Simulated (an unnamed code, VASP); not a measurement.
Two plane-wave programs on Ag

File INCAR:

```
SYSTEM = Ag
PREC = Accurate
ENCUT = 520
EDIFF = 1E-7
ISMEAR = -1
SIGMA = 0.3
LREAL = .FALSE.
LASPH = .TRUE.
NELM = 60
ALGO = Normal
ISIF = 2
LWAVE = .FALSE.
LCHARG = .TRUE.
LELF = .TRUE.
LVHAR = .TRUE.
NBANDS = 12
```

Contents of KPOINTS:

```
Automatic mesh
0
G
  13 13 13
  0 0 0
```

Contents of POSCAR:

```
Ag
1.0
    0.0000000000      1.9996579419      1.9996579419
    1.9996579419      0.0000000000      1.9996579419
    1.9996579419      1.9996579419      0.0000000000
Ag
1
Direct
    0.0000000000      0.0000000000      0.0000000000
```

Input for the unnamed code:

```yaml
crystal:
  lattice:
    - [0.0, 1.9996579419, 1.9996579419]
    - [1.9996579419, 0.0, 1.9996579419]
    - [1.9996579419, 1.9996579419, 0.0]
  atoms:
    - { symbol: Ag, position: [0.0, 0.0, 0.0] }
hamiltonian:
  xc: lda
  pseudopotentials:
    kind: paw
    paw:
      Ag: "pseudopotentials/Ag.paw"
basis:
  ecutwfc: 420
  fft_grid_basis: typed
kpoints:
  mp_grid: { grid: [13, 13, 13], shift: [0, 0, 0] }
magnetization:
  spin_polarized: false
scf:
  occupations: { method: fermi_dirac, width: 0.3 }
  lower_state_search: "off"
output:
  stress: true
```

Alike in both runs: task single point; functional LDA; k mesh 13 × 13 × 13; occupations fermi-dirac, width 0.3 eV; no spin polarisation.

```csv
,VASP,unnamed code
version,VASP 6.6.1,unnamed code
potentials or method,"VASP PAW LDA potentials, release 64 (Ag), cutoff 520 eV","plane waves (420 eV) with PAW, scalar-relativistic"
valence electrons in the cell,11,19
```

```csv
,VASP,unnamed code,unnamed code less VASP
pressure (GPa),0.5,0.4,-0.14
```

LDA's correlation is that of Perdew and Zunger in VASP and of Perdew and Wang (1992) in the unnamed code. VASP's potentials hold 11 valence electrons a cell and the unnamed code's 19, so a difference there can come from the potentials and not from the codes.

Cost of the runs:

|  | unnamed code | VASP |
| --- | --- | --- |
| wall time | 0.64 s | not given |
| run on | 2 threads | 1 core |
| processor | Intel Xeon 6975P-C (Granite Rapids) | AMD EPYC 7R13 (Zen 3) |
| launch command | `dft run input.yaml --threads 2 --pin off --max-ram 5120MiB --backend cpu --events-out ev --progress --plain --runs-dir out` | `mpirun -np 1 vasp_std > vasp.out` |

Each run was timed once on a shared host, so it is rough. A run may also have computed things that aren't shown. The unnamed code was a development build.
